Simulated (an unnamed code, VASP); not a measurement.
## Two plane-wave programs on GaN

File INCAR:

```
  PREC = Accurate
  ENCUT = 520
  EDIFF = 1E-6
  ISMEAR = -1
  SIGMA = 0.02
  LREAL = False
  LASPH = True
  NELM = 80
  ALGO = Normal
  ISIF = 2
  LWAVE = False
  LCHARG = True
  GGA = PE
  LELF = True
  LVHAR = True
  NBANDS = 26
```

The input KPOINTS:

```
Automatic mesh
0
Gamma
  12 12 6
```

POSCAR

```
GaN
1.0
    3.0093496141      0.0000000000      0.0000000000
   -1.5046748071      2.6061732147      0.0000000000
    0.0000000000      0.0000000000      4.9005995747
Ga N
2 2
Direct
    0.3333333333      0.6666666667     -0.0006759527
    0.6666666667      0.3333333333      0.4993240473
    0.3333333333      0.6666666667      0.3756759527
    0.6666666667      0.3333333333      0.8756759527
```

Input for the unnamed code:

```yaml
crystal:
  lattice:
    - [3.0093496141, 0.0, 0.0]
    - [-1.5046748071, 2.6061732147, 0.0]
    - [0.0, 0.0, 4.9005995747]
  atoms:
    - { symbol: Ga, position: [0.3333333333, 0.6666666667, -0.0006759527] }
    - { symbol: Ga, position: [0.6666666667, 0.3333333333, 0.4993240473] }
    - { symbol: "N", position: [0.3333333333, 0.6666666667, 0.3756759527] }
    - { symbol: "N", position: [0.6666666667, 0.3333333333, 0.8756759527] }
kpoints:
  mp_grid: { grid: [12, 12, 6] }
  band_path:
    path:
      - [0.0, 0.0, 0.0]
      - [0.5, 0.0, 0.0]
      - [0.3333333333, 0.3333333333, 0.0]
      - [0.0, 0.0, 0.5]
      - [0.5, 0.0, 0.5]
      - [0.3333333333, 0.3333333333, 0.5]
    npoints: 1
hamiltonian:
  xc: pbe
scf:
  occupations: { method: fermi_dirac, width: 0.02 }
  n_extra_bands: 5
output:
  forces: true
  stress: true
  eigenvalues: true
```

Change from the starting cell: hydrostatic strain -5.5%.

Alike in both runs: task single point; functional PBE; k mesh 12 × 12 × 6; occupations fermi-dirac, width 0.02 eV; no spin polarisation.

```csv
,VASP,unnamed code
version,VASP 6.6.1,unnamed code
potentials or method,"VASP PAW PBE potentials, release 64 (Ga_d, N)","plane waves, PAW"
plane-wave cutoff (eV),520,420
valence electrons in the cell,36,36
```

The unnamed code gave:

* gap on the k mesh at the Fermi level (eV): 3.05
* pressure (GPa): 54.0
* traceless stress, the component that is largest in VASP (GPa): 0.33
* rms of the force components (eV/Å): 0.004

**Question.** What did VASP give for the same quantities?

**Answer.** gap on the k mesh at the Fermi level (eV): 3.07; pressure (GPa): 53.7; traceless stress, the component that is largest in VASP (GPa): 0.40; rms of the force components (eV/Å): 0.005.

Atom by atom the forces differ by 0.000 eV/Å (rms over components). Both programs put the cell under a high pressure, so it lies far from rest at this level. The functional is the same, so the differences come from potentials, cutoffs and numerics.

How long it took:

- unnamed code: 2.4 s of wall time on 4 threads of an Arm Neoverse V1, started by `dft run input.yaml --threads 4 --pin off --max-ram 5529MiB --backend cpu --events-out ev --progress --plain --runs-dir out`.

Each time is that of a single run on a shared host, so it is rough. A run may also have computed things that aren't shown. The unnamed code was a development build. These times show the scale of the cost.
